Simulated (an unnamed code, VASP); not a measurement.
One calculation of Ge2Sb2Te5, two programs

```
Te Ge Sb
1.0
     0.00554   -0.00903  -12.05241
    -8.99484    8.97958    0.01093
     5.98862    8.96799   -3.00910
Te Ge Sb
30 12 12
Direct
  0.89877 0.26143 0.39161
  0.79466 0.19746 0.80697
  0.70880 0.13453 0.20338
  0.60371 0.06796 0.59500
  0.50721 0.00106 0.98729
  0.89857 0.60533 0.39848
  0.80079 0.53348 0.80563
  0.70154 0.47223 0.20188
  0.59678 0.40878 0.59775
  0.51129 0.34001 0.98982
  0.40758 0.27494 0.39990
  0.30854 0.20530 0.78805
  0.20212 0.12819 0.19964
  0.10068 0.05386 0.60351
  0.99348 0.01757 0.05075
  0.90494 0.92301 0.39891
  0.80662 0.85521 0.80050
  0.70319 0.78761 0.21025
  0.60889 0.72109 0.58942
  0.50079 0.65234 0.98994
  0.40680 0.59928 0.40290
  0.30241 0.54051 0.79111
  0.20335 0.47196 0.19873
  0.10348 0.39953 0.60896
  0.99813 0.33843 0.00358
  0.40611 0.92248 0.39771
  0.29402 0.85710 0.79153
  0.19726 0.79796 0.19311
  0.10181 0.73942 0.60863
  0.99925 0.66631 0.00147
  0.54886 0.22125 0.78794
  0.14159 0.92624 0.40334
  0.44343 0.47903 0.20891
  0.34422 0.41418 0.59929
  0.64636 0.90894 0.40658
  0.23792 0.66203 0.99467
  0.03702 0.53190 0.81006
  0.94081 0.48582 0.20186
  0.74520 0.34390 0.01700
  0.64689 0.29447 0.40023
  0.94204 0.79551 0.19084
  0.85262 0.73654 0.60211
  0.45777 0.13586 0.19503
  0.35601 0.05711 0.58375
  0.25266 0.99316 0.97847
  0.25529 0.34950 0.99127
  0.13636 0.25646 0.40238
  0.03762 0.19554 0.82253
  0.84786 0.05617 0.60209
  0.75254 0.99057 0.02310
  0.56228 0.85281 0.77673
  0.45225 0.78847 0.16832
  0.14888 0.61046 0.42109
  0.84195 0.40637 0.60598
```

Alike in both runs: functional PBE; dispersion D3(BJ); k mesh 2 × 2 × 2; occupations gaussian, width 0.03 eV; no spin polarisation.

The unnamed code relaxed the structure, and its values are those at the end. VASP's run is a single point on that final structure, the one shown.

|  | VASP | unnamed code |
| --- | --- | --- |
| version | VASP 6.6.1 | unnamed code |
| potentials or method | VASP PAW PBE potentials, release 64 (Te, Ge_d, Sb) | scalar-relativistic, plane waves, PAW |
| plane-wave cutoff (eV) | 520 | 420 |
| valence electrons in the cell | 408 | 828 |

VASP gave:

* gap on the k mesh at the Fermi level (eV): 0.12
* least direct gap on the mesh (eV): 0.20
* pressure (GPa): 0.0
* rms of the force components (eV/Å): 0.008

Q: Estimate the unnamed code's values.

A: gap on the k mesh at the Fermi level (eV): 0.12; least direct gap on the mesh (eV): 0.20; pressure (GPa): 0.0; rms of the force components (eV/Å): 0.003.

VASP's potentials hold 408 valence electrons a cell and the unnamed code's 828, so a difference there can come from the potentials and not from the codes. The unnamed code's warnings: dispersion switch in reach, relaxed geometry near dispersion switch.

Spin-orbit coupling is off throughout.

Time and hardware:

- unnamed code: 20 min of wall time on 8 threads of an Intel Xeon 6975P-C (Granite Rapids), started by `dft run input.yaml --threads 8 --pin off --max-ram 20480MiB --backend cpu --events-out ev --progress --plain --runs-dir out`.

Each time is that of a single run on a shared host, so it is rough. The unnamed code's time covers its whole relaxation, of 23 steps. The unnamed code was a development build.
